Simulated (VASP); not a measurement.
# MgBe2SeS2 (P4/mmm) in VASP: a series of runs

The runs below take MgBe2SeS2 through relaxation of cell and atoms, with PBE.

Program: VASP 6.6.1. These are calculated values, not measurements. Logs are shortened: lines on timing, memory, paths and dates and some standing lists are left out, and cuts for length are marked.

## Step 1: The cell of the first run

The structure is tetragonal, space group P4/mmm (No. 123). The conventional cell has a = 5.293 Å, b = 5.293 Å, c = 6.093 Å, α = 90.00°, β = 90.00°, γ = 90.00°. Within 3.5 Å of Mg (site symmetry 4/mmm) lie 4 S at 2.65 Å. Within 2.6 Å of Be (site symmetry 4mm) lie 1 Be at 1.99 Å and 1 Se at 2.05 Å. Se (site symmetry 4/mmm) has 2 Be at 2.05 Å and 4 S at 2.65 Å within 2.7 Å. S (site symmetry mmm) has 2 Mg at 2.65 Å and 2 Se at 2.65 Å and 4 Be at 3.35 Å within 3.5 Å.

The cell was generated, and may not be a known phase.

## Step 2: Relaxation of cell and atoms, PBE

Input file INCAR:

```
ALGO = Normal ; EDIFF = 1E-6
EDIFFG = -0.04 ; ENCUT = 600
GGA = PE ; IBRION = 2
ISIF = 3 ; ISMEAR = 0
LASPH = True ; LCHARG = False
LREAL = False ; LWAVE = False
NELM = 60 ; NSW = 90
PREC = Accurate ; SIGMA = 0.1
```

Input file KPOINTS:

```
k-points
0
Gamma
  4 4 4
```

Input file POSCAR:

```
MgBe2SeS2
1.0
    5.2928323503      0.0000000000      0.0000000000
    0.0000000000      5.2928323503      0.0000000000
    0.0000000000      0.0000000000      6.0933132874
Mg Be Se S
1 2 1 2
Direct
    0.0000000000      0.0000000000      0.5000000000
    0.5000000000      0.5000000000      0.1632234367
    0.5000000000      0.5000000000      0.8367765633
    0.5000000000      0.5000000000      0.5000000000
    0.0000000000      0.5000000000      0.5000000000
    0.5000000000      0.0000000000      0.5000000000
```

Potentials or basis: VASP PAW PBE potentials, release 64 (Mg, Be, Se, S).

Started as:

```bash
> cat potpaw_PBE.64/Mg/POTCAR potpaw_PBE.64/Be/POTCAR potpaw_PBE.64/Se/POTCAR potpaw_PBE.64/S/POTCAR > POTCAR
> mpirun -np 1 vasp_std > vasp.out
```

OUTCAR:

```text
EDIFF = 1E-6
   EDIFFG = -0.04
   ENCUT = 600
   GGA = PE
   IBRION = 2
   ISIF = 3
   ISMEAR = 0
   LASPH = True
   LREAL = False
   NELM = 60
   NSW = 90
   PREC = Accurate

 ion  position               nearest neighbor table
   1  0.000  0.000  0.500-   5 2.65   6 2.65   5 2.65   6 2.65
   2  0.500  0.500  0.163-   3 1.99   4 2.05
   3  0.500  0.500  0.837-   2 1.99   4 2.05
   4  0.500  0.500  0.500-   2 2.05   3 2.05   5 2.65   6 2.65   6 2.65   5 2.65
   5  0.000  0.500  0.500-   1 2.65   4 2.65   1 2.65   4 2.65
   6  0.500  0.000  0.500-   1 2.65   4 2.65   4 2.65   1 2.65

  LATTYP: Found a simple tetragonal cell.
 ALAT       =     5.2928323503
 C/A-ratio  =     1.1512386722

  Lattice vectors:

 A1 = (   5.2928323503,   0.0000000000,   0.0000000000)
 A2 = (   0.0000000000,   5.2928323503,   0.0000000000)
 A3 = (   0.0000000000,   0.0000000000,   6.0933132874)

Analysis of symmetry for initial positions (statically):
=====================================================================
 Subroutine PRICEL returns:
 Original cell was already a primitive cell.

 Routine SETGRP: Setting up the symmetry group for a
 simple tetragonal supercell.

 Subroutine GETGRP returns: Found 16 space group operations
 (whereof 16 operations were pure point group operations)
 out of a pool of 16 trial point group operations.

The static configuration has the point symmetry D_4h.

Analysis of symmetry for dynamics (positions and initial velocities):
=====================================================================
 Subroutine PRICEL returns:
 Original cell was already a primitive cell.

 Routine SETGRP: Setting up the symmetry group for a
 simple tetragonal supercell.

 Subroutine GETGRP returns: Found 16 space group operations
 (whereof 16 operations were pure point group operations)
 out of a pool of 16 trial point group operations.

The dynamic configuration has the point symmetry D_4h.

 Subroutine INISYM returns: Found 16 space group operations
 (whereof 16 operations are pure point group operations),
 and found     1 'primitive' translations

[... 159 lines left out ...]
  volume of cell :      170.70
      direct lattice vectors                 reciprocal lattice vectors
     5.292832350  0.000000000  0.000000000     0.188934758  0.000000000  0.000000000
     0.000000000  5.292832350  0.000000000     0.000000000  0.188934758  0.000000000
     0.000000000  0.000000000  6.093313287     0.000000000  0.000000000  0.164114325

 POSITION                                       TOTAL-FORCE (eV/Angst)
 -----------------------------------------------------------------------------------
      0.00000      0.00000      3.04666         0.000000      0.000000     -0.000000
      2.64642      2.64642      0.99457         0.000000      0.000000      0.029222
      2.64642      2.64642      5.09874         0.000000     -0.000000     -0.029222
      2.64642      2.64642      3.04666         0.000000      0.000000     -0.000000
      0.00000      2.64642      3.04666         0.000000      0.000000     -0.000000
      2.64642      0.00000      3.04666         0.000000      0.000000     -0.000000
 -----------------------------------------------------------------------------------
    total drift:                                0.000000     -0.000000     -0.000000

  FREE ENERGIE OF THE ION-ELECTRON SYSTEM (eV)
  ---------------------------------------------------
  free  energy   TOTEN  =       -18.4964340713 eV

  energy  without entropy=      -18.4579710711  energy(sigma->0) =      -18.47720257

--------------------------------------- Ionic step        2  -------------------------------------------

 number of electron      23.9999999 magnetization

 Free energy of the ion-electron system (eV)
  ---------------------------------------------------
  ext. energy  EPLUGINS =         0.00000000
  ---------------------------------------------------
  free energy    TOTEN  =       -18.49688689 eV

  energy without entropy =      -18.45835290  energy(sigma->0) =      -18.47761989

 E-fermi :   2.2387     XC(G=0):  -7.0828

 val. band max:        2.2341067754   @ k =   0.2500   0.2500   0.2500
 cond. band min:       2.2665130670   @ k =   0.2500   0.0000   0.2500
 fundamental gap:      0.0324062915
 Fermi energy:         2.2387227488

 k-point     1 :       0.0000    0.0000    0.0000
  band No.  band energies     occupation
      1     -14.0129      2.00000
      2     -10.6364      2.00000
      3      -9.8523      2.00000
      4      -5.0226      2.00000
      5      -4.9505      2.00000
      6      -4.9505      2.00000
[... 319 lines left out ...]
      3     -11.2228      2.00000
      4      -4.8377      2.00000
      5      -3.7258      2.00000
      6      -1.2875      2.00000
[... 8 lines left out ...]
     15       3.1829      0.00000
     16       3.3649      0.00000

------------------------ aborting loop because EDIFF is reached ----------------------------------------

  FORCE on cell =-STRESS in cart. coord.  units (eV):
  Direction    XX          YY          ZZ          XY          YZ          ZX
  --------------------------------------------------------------------------------------
  -------------------------------------------------------------------------------------
  Total       -0.0056687     -0.0056687      0.0155531      0.0000000     -0.0000000      0.0000000
  in kB       -0.0530887     -0.0530887      0.1456593      0.0000000     -0.0000000      0.0000000
  external PRESSURE =       0.0131607 kB  Pullay stress =       0.0000000 kB

 VOLUME and BASIS-vectors are now :
 -----------------------------------------------------------------------------
  energy-cutoff  :      600.00
  volume of cell :      171.08
      direct lattice vectors                 reciprocal lattice vectors
     5.292040927  0.000000000  0.000000000     0.188963013  0.000000000 -0.000000000
     0.000000000  5.292040927  0.000000000     0.000000000  0.188963013 -0.000000000
     0.000000000  0.000000000  6.108626273    -0.000000000  0.000000000  0.163702927

 POSITION                                       TOTAL-FORCE (eV/Angst)
 -----------------------------------------------------------------------------------
      0.00000      0.00000      3.05431         0.000000     -0.000000      0.000000
      2.64602      2.64602      0.99848         0.000000      0.000000      0.000162
      2.64602      2.64602      5.11014        -0.000000     -0.000000     -0.000162
      2.64602      2.64602      3.05431         0.000000     -0.000000      0.000000
      0.00000      2.64602      3.05431        -0.000000     -0.000000      0.000000
      2.64602      0.00000      3.05431         0.000000     -0.000000      0.000000
 -----------------------------------------------------------------------------------
    total drift:                                0.000000     -0.000000     -0.000000

  FREE ENERGIE OF THE ION-ELECTRON SYSTEM (eV)
  ---------------------------------------------------
  free  energy   TOTEN  =       -18.4968868858 eV

  energy  without entropy=      -18.4583528982  energy(sigma->0) =      -18.47761989

 reached required accuracy - stopping structural energy minimisation
```

OSZICAR:

```text
N       E                     dE             d eps       ncg     rms          rms(c)
DAV:   1     0.129205504606E+03    0.12921E+03   -0.98905E+03   576   0.133E+03
DAV:   2    -0.432730694801E+01   -0.13353E+03   -0.13089E+03   792   0.191E+02
DAV:   3    -0.193708204008E+02   -0.15044E+02   -0.14817E+02   768   0.752E+01
[... 15 lines left out ...]
DAV:   1    -0.184999892068E+02   -0.35556E-02   -0.45413E-02   640   0.108E+00    0.238E-01
DAV:   2    -0.184972842722E+02    0.27049E-02   -0.22291E-02   720   0.495E-01    0.950E-02
DAV:   3    -0.184969318659E+02    0.35241E-03   -0.16311E-03   696   0.152E-01    0.340E-02
DAV:   4    -0.184968868442E+02    0.45022E-04   -0.16334E-04   744   0.702E-02    0.841E-03
DAV:   5    -0.184968868858E+02   -0.41526E-07   -0.99539E-06   744   0.194E-02
   2 F= -.18496887E+02 E0= -.18477620E+02  d E =-.452814E-03
```

Wall time 46 s (1 thread of Intel Xeon 6975P-C (Granite Rapids), shared host); peak memory 0.34 GiB.

What came out:

```
Free energy                           : -18.4969 eV
Relaxed volume                        : 28.51 Å³/atom
Relaxed cell                          : a = 5.292 Å, b = 5.292 Å, c = 6.109 Å, α = 90.00°, β = 90.00°, γ = 90.00°
Space group after relaxing (to 0.1 Å) : P4/mmm (No. 123)
Energy gained by relaxing             : 0.1 meV/atom
Ionic steps                           : 2
Pressure after relaxing               : 0.0 GPa
Band gap on the k mesh                : zero (bands 12 and 13 overlap by 2.73 eV)
```

The path:
| step | energy change (eV) | largest force (eV/Å) | pressure (GPa) | volume (Å³) |
| --- | --- | --- | --- | --- |
| 1 | 0.0000 | 0.0292 | 0.09 | 170.70 |
| 2 | -0.0005 | 0.0002 | 0.00 | 171.08 |

Final structure:
```xyz
6
Lattice="5.2920 0.0000 0.0000 0.0000 5.2920 0.0000 0.0000 0.0000 6.1086" Properties=species:S:1:pos:R:3 pbc="T T T"
Mg    0.0000    0.0000    3.0543
Be    2.6460    2.6460    0.9985
Be    2.6460    2.6460    5.1101
Se    2.6460    2.6460    3.0543
S     0.0000    2.6460    3.0543
S     2.6460    0.0000    3.0543
```

## Step 3: Relaxation of cell and atoms, PBE

This run uses another cell than the first one, of 28.51 Å³/atom.

Input file INCAR:

```
SYSTEM = MgBe2SeS2
PREC = Accurate ; ENCUT = 600
EDIFF = 1E-7 ; ISMEAR = 0
SIGMA = 0.1 ; LREAL = .FALSE.
LASPH = .TRUE. ; NELM = 80
ALGO = Normal ; ISIF = 3
LWAVE = .FALSE. ; LCHARG = .FALSE.
GGA = PE ; IBRION = 2
NSW = 100 ; EDIFFG = -0.01
```

Input file KPOINTS:

```
regular mesh
0
G
  8 8 6
  0 0 0
```

Input file POSCAR:

```
MgBe2SeS2
1.0
    5.2942349945      0.0000000000      0.0000000000
    0.0000000000      5.2942349945      0.0000000000
    0.0000000000      0.0000000000      6.1031457179
Mg Be Se S
1 2 1 2
Direct
    0.0000000000      0.0000000000      0.5000000000
    0.5000000000      0.5000000000      0.1636269181
    0.5000000000      0.5000000000      0.8363730819
    0.5000000000      0.5000000000      0.5000000000
    0.0000000000      0.5000000000      0.5000000000
    0.5000000000      0.0000000000      0.5000000000
```

Potentials or basis: VASP PAW PBE potentials, release 64 (Mg, Be, Se, S).

Started as:

```bash
> cat potpaw_PBE.64/Mg/POTCAR potpaw_PBE.64/Be/POTCAR potpaw_PBE.64/Se/POTCAR potpaw_PBE.64/S/POTCAR > POTCAR
> mpirun -np 1 vasp_std > vasp.out
```

Wall time 3.9 min (1 thread of Intel Xeon 6975P-C (Granite Rapids), shared host); peak memory 0.48 GiB.

It converged, with:

```yaml
Free_energy: -18.7536 eV
Relaxed_volume: 28.51 Å³/atom
Relaxed_cell: a = 5.298 Å, b = 5.298 Å, c = 6.094 Å, α = 90.00°, β = 90.00°, γ = 90.00°
Space_group_after_relaxing_to_0.1_Å: P4/mmm (No. 123)
Energy_gained_by_relaxing: 0.3 meV/atom
Ionic_steps: 4
Pressure_after_relaxing: 0.0 GPa
Band_gap_on_the_k_mesh: zero (bands 12 and 13 overlap by 2.74 eV)
```

Step by step:
```
step  energy change (eV)  largest force (eV/Å)  pressure (GPa)  volume (Å³)
   1              0.0000                0.2084           -0.07       171.06
   2             -0.0017                0.0605            0.09       170.75
   3             -0.0018                0.0007            0.05       170.82
   4             -0.0019                0.0005            0.02       171.04
```

Final structure:
```yaml
crystal:
  lattice:
    - [5.29761, 0.00000, 0.00000]
    - [0.00000, 5.29761, 0.00000]
    - [0.00000, 0.00000, 6.09432]
  atoms:
    - { symbol: Mg, position: [0.00000, 0.00000, 0.50000] }
    - { symbol: Be, position: [0.50000, 0.50000, 0.16494] }
    - { symbol: Be, position: [0.50000, 0.50000, 0.83506] }
    - { symbol: Se, position: [0.50000, 0.50000, 0.50000] }
    - { symbol: S, position: [0.00000, 0.50000, 0.50000] }
    - { symbol: S, position: [0.50000, 0.00000, 0.50000] }
```

Levels at points of the mesh, in eV from the Fermi level:
```
           k point  band 9  band 10  band 11  band 12  band 13  band 14  band 15  band 16
(0.00, 0.00, 0.00)   -3.54    -2.63    -2.54    -0.22     0.98     0.98     1.77     1.77
(0.50, 0.00, 0.00)   -3.37    -2.89    -2.75    -2.52     0.05     1.05     2.01     2.56
(0.50, 0.50, 0.00)   -3.26    -3.26    -2.89    -2.59    -2.52     0.50     0.50     1.96
(0.00, 0.00, 0.50)   -3.47    -2.61    -2.46    -0.22    -0.09    -0.09     1.32     2.22
(0.50, 0.00, 0.50)   -3.29    -2.82    -2.76    -2.46     0.07     0.67     1.29     2.16
(0.50, 0.50, 0.50)   -3.16    -3.13    -2.89    -2.59    -2.54     0.91     0.91     1.07
```

The gap in the log of VASP goes by the Fermi energy; the results here count the filled bands.